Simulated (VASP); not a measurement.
# LaH in VASP: single point with PBE

Aim: the single point of LaH with PBE.

Program: VASP 6.6.1. These are calculated values, not measurements. Logs are shortened: lines on timing, memory, paths and dates and some standing lists are left out, and cuts for length are marked.

**1. The cell of the first run**

The typed cell holds 2 atoms: a = 3.261 Å, b = 3.261 Å, c = 3.260 Å, α = 90.00°, β = 90.00°, γ = 90.00°.

**2. Single point, PBE**

INCAR reads:

```
SYSTEM = LaH
PREC = Accurate ; ENCUT = 500
EDIFF = 1E-6 ; ISMEAR = 0
SIGMA = 0.2 ; LREAL = .FALSE.
LASPH = .TRUE. ; NELM = 200
ALGO = Normal ; ISIF = 2
LWAVE = .FALSE. ; LCHARG = .TRUE.
GGA = PE ; LELF = .TRUE.
LVHAR = .TRUE. ; NBANDS = 13
GGA_COMPAT = .FALSE. ; LMAXMIX = 6
```

KPOINTS reads:

```
regular mesh
0
G
  6 6 6
  0 0 0
```

POSCAR reads:

```
LaH
1.0
    3.2605342559      0.0000000000      0.0000000000
    0.0000000000      3.2605342559      0.0000000000
    0.0000000000      0.0000000000      3.2601409972
La H
1 1
Direct
    0.0000000000      0.0000000000      0.0000000000
    0.5000000000      0.5000000000      0.5000000000
```

Potentials or basis: VASP PAW PBE potentials, release 64 (La, H).

Started as:

```
$ cat potpaw_PBE.64/La/POTCAR potpaw_PBE.64/H/POTCAR > POTCAR
$ mpirun -np 1 vasp_std > vasp.out
```

OUTCAR:

```text
SYSTEM = LaH
   PREC = Accurate
   ENCUT = 500
   EDIFF = 1E-6
   ISMEAR = 0
   LREAL = .FALSE.
   LASPH = .TRUE.
   NELM = 200
   ISIF = 2
   GGA = PE

 ion  position               nearest neighbor table
   1  0.000  0.000  0.000-
   2  0.500  0.500  0.500-

  LATTYP: Found a simple tetragonal cell.
 ALAT       =     3.2605342559
 C/A-ratio  =     0.9998793883

  Lattice vectors:

 A1 = (   3.2605342559,   0.0000000000,   0.0000000000)
 A2 = (   0.0000000000,   3.2605342559,   0.0000000000)
 A3 = (   0.0000000000,   0.0000000000,   3.2601409972)

Analysis of symmetry for initial positions (statically):
=====================================================================
 Subroutine PRICEL returns:
 Original cell was already a primitive cell.

 Routine SETGRP: Setting up the symmetry group for a
 simple tetragonal supercell.

 Subroutine GETGRP returns: Found 16 space group operations
 (whereof 16 operations were pure point group operations)
 out of a pool of 16 trial point group operations.

The static configuration has the point symmetry D_4h.

Analysis of symmetry for dynamics (positions and initial velocities):
=====================================================================
 Subroutine PRICEL returns:
 Original cell was already a primitive cell.

 Routine SETGRP: Setting up the symmetry group for a
 simple tetragonal supercell.

 Subroutine GETGRP returns: Found 16 space group operations
 (whereof 16 operations were pure point group operations)
 out of a pool of 16 trial point group operations.

The dynamic configuration has the point symmetry D_4h.

 Subroutine INISYM returns: Found 16 space group operations
 (whereof 16 operations are pure point group operations),
 and found     1 'primitive' translations

----------------------------------------------------------------------------------------

                                     Primitive cell

  volume of cell :      34.6588

  direct lattice vectors                    reciprocal lattice vectors
     3.260534256  0.000000000  0.000000000     0.306698204  0.000000000  0.000000000
     0.000000000  3.260534256  0.000000000     0.000000000  0.306698204  0.000000000
     0.000000000  0.000000000  3.260140997     0.000000000  0.000000000  0.306735200

  length of vectors
     3.260534256  3.260534256  3.260140997     0.306698204  0.306698204  0.306735200
[... 82 lines left out ...]
   LREAL  =      F    real-space projection
   EDIFFG = 0.1E-04   stopping-criterion for IOM
   NSW    =      0    number of steps for IOM
   IBRION =     -1    ionic relax: 0-MD 1-quasi-New 2-CG
   NFREE  =      0    steps in history (QN), initial steepest desc. (CG)
   ISIF   =      2    stress and relaxation
   ISYM   =      2    0-nonsym 1-usesym 2-fastsym
   POTIM  = 0.5000    time-step for ionic-motion
   TEBEG  =    0.0;   TEEND  =   0.0 temperature during run
   PSTRESS=    0.0 pullay stress
   NELECT =      12.0000    total number of electrons
   NUPDOWN=      -1.0000    fix difference up-down
   EMIN   =  10.00;   EMAX   =-10.00  energy-range for DOS
   EFERMI =   0.00;   METHOD = LEGACY
   ISMEAR =     0;   SIGMA  =   0.20  broadening in eV -4-tet -1-fermi 0-gaus
   EFERMI_NEDOS =   21; number of points for ismear=-14 and -15
   IALGO  =     38    algorithm
   IMIX   =      4    mixing-type and parameters
     AMIX     =   0.40;   BMIX     =  1.00
     AMIX_MAG =   1.60;   BMIX_MAG =  1.00
  volume/ion in A,a.u.               =      17.33       116.94
  Fermi-wavevector in a.u.,A,eV,Ry     =   1.149557  2.172348 17.979853  1.321482
  Thomas-Fermi vector in A             =   2.286226
   LORBIT       =      0    0 simple, 1 ext, 2 COOP (PROOUT), +10 PAW based schemes
   GGA     = PE    functional components
   LHFCALC =     F    Hartree Fock is set to
   AEXX    =    0.0000 exact exchange contribution
   IVDW    =     0    specifies the selected vdW correction
   LEPSILON=     F    determine dielectric tensor
   LRPA    =     F    only Hartree local field effects (RPA)
 non-spin polarized calculation
 Gauss-broadening in eV      SIGMA  =   0.20
  energy-cutoff  :      500.00
  volume of cell :       34.66
 maximum number of plane-waves:       912
 NGX is ok and might be reduce to    24
   NGX = 11   NGY = 11   NGZ = 11

 number of electron      12.0000001 magnetization

 Free energy of the ion-electron system (eV)
  ---------------------------------------------------
  ext. energy  EPLUGINS =         0.00000000
  ---------------------------------------------------
  free energy    TOTEN  =        -8.12529645 eV

  energy without entropy =       -8.07606274  energy(sigma->0) =       -8.10067959

 E-fermi :   9.1966     XC(G=0): -10.2510

 val. band max:        9.1657324304   @ k =   0.5000   0.3333   0.1667
 cond. band min:       9.3761031241   @ k =   0.1667   0.1667   0.5000
 fundamental gap:      0.2103706937
 Fermi energy:         9.1965570296

 k-point     1 :       0.0000    0.0000    0.0000
  band No.  band energies     occupation
      1     -24.0279      2.00000
      2      -6.6052      2.00000
      3      -6.6052      2.00000
      4      -6.6042      2.00000
      5       2.9716      2.00000
      6       7.6634      2.00000
      7       7.6634      2.00000
      8      11.1092      0.00000
      9      11.1092      0.00000
     10      11.1095      0.00000
     11      11.3206      0.00000
     12      11.3206      0.00000
     13      11.3210      0.00000
[... 354 lines left out ...]
  band No.  band energies     occupation
      1     -23.5170      2.00000
      2      -8.5991      2.00000
      3      -8.0157      2.00000
      4      -6.1938      2.00000
      5       3.9788      2.00000
      6       9.0924      1.53856
      7      10.3269      0.00000
      8      10.8329      0.00000
      9      11.1823      0.00000
     10      11.2035      0.00000
     11      11.2041      0.00000
     12      11.5231      0.00000
     13      11.8458      0.00000

 [... further k-points ...]
[... 5 lines left out ...]
  --------------------------------------------------------------------------------------
  -------------------------------------------------------------------------------------
  Total       -0.0323423     -0.0323423     -0.0304106      0.0000000     -0.0000000      0.0000000
  in kB       -1.4950893     -1.4950893     -1.4057958      0.0000000     -0.0000000      0.0000000
  external PRESSURE =      -1.4653248 kB  Pullay stress =       0.0000000 kB

 VOLUME and BASIS-vectors are now :
 -----------------------------------------------------------------------------
  energy-cutoff  :      500.00
  volume of cell :       34.66
      direct lattice vectors                 reciprocal lattice vectors
     3.260534256  0.000000000  0.000000000     0.306698204  0.000000000  0.000000000
     0.000000000  3.260534256  0.000000000     0.000000000  0.306698204  0.000000000
     0.000000000  0.000000000  3.260140997     0.000000000  0.000000000  0.306735200

 POSITION                                       TOTAL-FORCE (eV/Angst)
 -----------------------------------------------------------------------------------
      0.00000      0.00000      0.00000         0.000000      0.000000      0.000000
      1.63027      1.63027      1.63007         0.000000      0.000000      0.000000
 -----------------------------------------------------------------------------------
    total drift:                               -0.000000      0.000000      0.000000

  FREE ENERGIE OF THE ION-ELECTRON SYSTEM (eV)
  ---------------------------------------------------
  free  energy   TOTEN  =        -8.1252964503 eV

  energy  without entropy=       -8.0760627368  energy(sigma->0) =       -8.10067959
```

Wall time 6 s (1 thread of Intel Xeon 6975P-C (Granite Rapids), shared host); peak memory 0.16 GiB.

Results:

```yaml
Free_energy: -8.1253 eV
Pressure: -0.1 GPa
Band_gap_on_the_k_mesh: zero (band 6 reaches 9.62 eV, above the bottom of band 7 at 7.29 eV)
```

Levels at points of the mesh, in eV from the Fermi level:
```csv
k point,band 4,band 5,band 6,band 7,band 8,band 9
"(0.00, 0.00, 0.00)",-15.80,-6.22,-1.53,-1.53,1.91,1.91
"(0.50, 0.00, 0.00)",-15.56,-3.62,-1.19,-0.59,1.30,1.82
"(0.50, 0.50, 0.00)",-15.33,-5.71,0.35,1.32,1.32,1.97
"(0.00, 0.00, 0.50)",-15.56,-3.62,-1.19,-0.59,1.30,1.82
"(0.50, 0.00, 0.50)",-15.33,-5.71,0.35,1.32,1.32,1.97
"(0.50, 0.50, 0.50)",-17.34,-3.33,-1.91,-1.91,-1.90,2.04
```

Caveat: spin-orbit coupling is left out, which moves the levels of the heavy elements.
